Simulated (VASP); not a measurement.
BaCaS2, 4 atoms in the cell. The structure is tetragonal, space group P4/mmm (No. 123). The conventional cell has a = 4.247 Å, b = 4.247 Å, c = 6.006 Å, α = 90.00°, β = 90.00°, γ = 90.00°. Within 4.0 Å of Ba (site symmetry 4/mmm) lie 6 S at 3.00 Å. Ca (site symmetry 4/mmm) has 6 S at 3.00 Å within 4.0 Å. S (site symmetry 4/mmm) has 2 Ba at 3.00 Å and 4 Ca at 3.00 Å within 4.0 Å. S (site symmetry 4/mmm) has 2 Ca at 3.00 Å and 4 Ba at 3.00 Å within 4.0 Å. 

```yaml
Program: VASP 6.6.1
Task: relaxation of cell and atoms
Functional: PBE
Potentials_or_basis: VASP PAW PBE potentials, release 64 (Ba_sv, Ca_sv, S)
Cutoff: 500 eV
k_mesh: 3 × 3 × 3
Occupations: gaussian, width 0.15 eV
Spin: no spin polarisation
Dipole_correction: no
Further_INCAR_settings: ALGO = Normal; EDIFF = 1e-07; IBRION = 2; EDIFFG = -0.08; NSW = 36; ISIF = 3
```

Potentials or basis: VASP PAW PBE potentials, release 64 (Ba_sv, Ca_sv, S).

The run is started by

```sh
$ cat potpaw_PBE.64/Ba_sv/POTCAR potpaw_PBE.64/Ca_sv/POTCAR potpaw_PBE.64/S/POTCAR > POTCAR
$ mpirun -np 1 vasp_std > vasp.out
```

Hardware: 1 thread of Intel(R) Xeon(R) Processor (Emerald Rapids), with other jobs on the host.

How long does it take, and how much memory?

Wall time 56 s on 1 thread of Intel(R) Xeon(R) Processor (Emerald Rapids), on a shared host, peak memory 0.23 GiB. Counts: scf iterations 42, k points 6, ion steps 3.
